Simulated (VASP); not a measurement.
Wanted: the native input for a VASP 6.6.1 run.

* Task: single point
* Functional: PBE
* Potentials or basis: VASP PAW PBE potentials, release 64 (Hf_pv, N, Mo_sv)
* Cutoff: 520 eV
* k mesh: 7 × 7 × 1
* Occupations: methfessel-paxton, width 0.1 eV
* Spin: no spin polarisation
* Dipole correction: yes
* Further INCAR settings: ALGO = Normal; EDIFF = 1e-06; NBANDS = 70; NELMDL = -8

The structure of HfMoN (an interface model) lies in POSCAR:

```
HfMoN
1.0
    3.2158941626      0.0000000000      0.0000000000
    0.0000000000      3.2158941626      0.0000000000
    0.0000000000      0.0000000000     26.6698815289
Hf N Mo
4 4 4
Direct
    0.0000000000      0.0000000000      0.2249728779
    0.5000000000      0.5000000000      0.3102768952
    0.0000000000      0.0000000000      0.3935365034
    0.5000000000      0.5000000000      0.4840142401
    0.5000000000      0.5000000000      0.2249728779
    0.0000000000      0.0000000000      0.3040166736
    0.5000000000      0.5000000000      0.3987321672
    0.0000000000      0.0000000000      0.4748717939
    0.5000000000      0.5000000000      0.5967717448
    0.0000000000      0.0000000000      0.6440990440
    0.5000000000      0.5000000000      0.7095921528
    0.0000000000      0.0000000000      0.7571558022
```

One way to write it, as run:

INCAR

```
PREC = Accurate ; ENCUT = 520
EDIFF = 1E-6 ; ISMEAR = 1
SIGMA = 0.1 ; LREAL = F
LASPH = T ; NELM = 120
ALGO = Normal ; ISIF = 2
LWAVE = F ; LCHARG = F
LDIPOL = T ; IDIPOL = 3
DIPOL = 0.5 0.5 0.460 ; GGA = PE
NBANDS = 70 ; GGA_COMPAT = F
NELMDL = -8
```

KPOINTS

```
regular mesh
0
Gamma
  7 7 1
```

Potentials or basis: VASP PAW PBE potentials, release 64 (Hf_pv, N, Mo_sv).

Run with:

```bash
$ cat potpaw_PBE.64/Hf_pv/POTCAR potpaw_PBE.64/N/POTCAR potpaw_PBE.64/Mo_sv/POTCAR > POTCAR
$ mpirun -np 1 vasp_std > vasp.out
```

It gave:

The largest force is 0.888 eV/Å and the band gap on the k mesh is zero (bands 58 and 59 overlap by 1.16 eV).

Caveat: spin-orbit coupling is left out, which moves the levels of the heavy elements.

Wall time 22 min on 1 thread of Intel Xeon 8259CL (shared host), peak memory 0.44 GiB.
